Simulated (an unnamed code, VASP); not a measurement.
One calculation of LiS3, two programs

```
Li S
1.0
     3.45819   -3.94478    0.00000
     3.45819    3.94478    0.00000
     0.00000    0.00000    6.27873
Li S
2 6
Direct
  0.69912 0.30088 0.25000
  0.30088 0.69912 0.75000
  0.27537 0.72463 0.25000
  0.72463 0.27537 0.75000
  0.18808 0.33879 0.25000
  0.81192 0.66121 0.75000
  0.33879 0.18808 0.75000
  0.66121 0.81192 0.25000
```

Alike in both runs: functional PBE; k mesh 8 × 8 × 6; occupations gaussian, width 0.1 eV; no spin polarisation.

The unnamed code relaxed the structure, and its values are those at the end. VASP's run is a single point on that final structure, the one shown.

```csv
,VASP,unnamed code
version,VASP 6.6.1,unnamed code
potentials or method,"VASP PAW PBE potentials, release 64 (Li_sv, S)","scalar-relativistic, plane waves, PAW"
plane-wave cutoff (eV),520,420
valence electrons in the cell,42,42
```

|  | VASP | unnamed code | unnamed code less VASP |
| --- | --- | --- | --- |
| gap on the k mesh at the Fermi level (eV) | none | none | - |
| rms of the force components (eV/Å) | 0.072 | 0.004 | -0.0678 |

A gap of «none» marks a metal or a gap that the smearing closes.

Noted on VASP's run: the cutoff is under 1.25 times that of the potentials, so the pressure is a little rough.

Cost of the runs:

- unnamed code: 169 s of wall time on 1 thread of an Arm Neoverse V1, started by `dft run input.yaml --threads 1 --pin off --max-ram 2560MiB --backend cpu --events-out ev --progress --plain --runs-dir out`.

Each time is that of a single run on a host shared with other jobs, which can slow it. The unnamed code's time covers its whole relaxation, of 5 steps. The unnamed code was a development build.
